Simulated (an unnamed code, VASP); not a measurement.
**Two plane-wave programs on Y5AlN6**

```
CELL_PARAMETERS angstrom
3.43204 0.00000 0.00000
0.00000 3.43204 0.00000
0.00000 0.00000 14.25445
ATOMIC_POSITIONS crystal
Y 0.00000 0.00000 0.82715
Y 0.50000 0.50000 0.00000
Y 0.00000 0.00000 0.17285
Y 0.50000 0.50000 0.34724
Y 0.50000 0.50000 0.65276
Al 0.00000 0.00000 0.50000
N 0.00000 0.00000 0.00000
N 0.50000 0.50000 0.17141
N 0.00000 0.00000 0.35308
N 0.50000 0.50000 0.50000
N 0.00000 0.00000 0.64692
N 0.50000 0.50000 0.82859
```

Alike in both runs: functional PBE; k mesh 10 × 10 × 4; occupations gaussian, width 0.01 eV; no spin polarisation.

The unnamed code relaxed the structure, and its values are those at the end. VASP's run is a single point on that final structure, the one shown.

|  | VASP | unnamed code |
| --- | --- | --- |
| version | VASP 6.6.1 | unnamed code |
| potentials or method | VASP PAW PBE potentials, release 64 (Y_sv, Al, N) | scalar-relativistic, plane waves, PAW |
| plane-wave cutoff (eV) | 520 | 420 |
| valence electrons in the cell | 88 | 88 |

|  | VASP | unnamed code | unnamed code less VASP |
| --- | --- | --- | --- |
| gap on the k mesh at the Fermi level (eV) | 0.21 | 0.21 | +0.002 |
| least direct gap on the mesh (eV) | 0.21 | 0.21 | +0.002 |
| pressure (GPa) | -0.2 | 0.0 | +0.17 |

With one functional, cell and mesh, what is left measures potentials, basis and numerics.

Cost of the runs:

|  | unnamed code | VASP |
| --- | --- | --- |
| wall time | 141 s | not given |
| run on | 1 thread | 1 core |
| processor | Intel Xeon Platinum 8488C (Sapphire Rapids) | Intel Xeon 6975P-C (Granite Rapids) |
| launch command | `dft run input.yaml --threads 1 --pin off --max-ram 2560MiB --backend cpu --events-out ev --progress --plain --runs-dir out` | `mpirun -np 1 vasp_std > vasp.out` |

Each time is that of a single run on a shared host, so it is rough. The unnamed code's time covers its whole relaxation, of 5 steps. The unnamed code was a development build. These times show the scale of the cost.
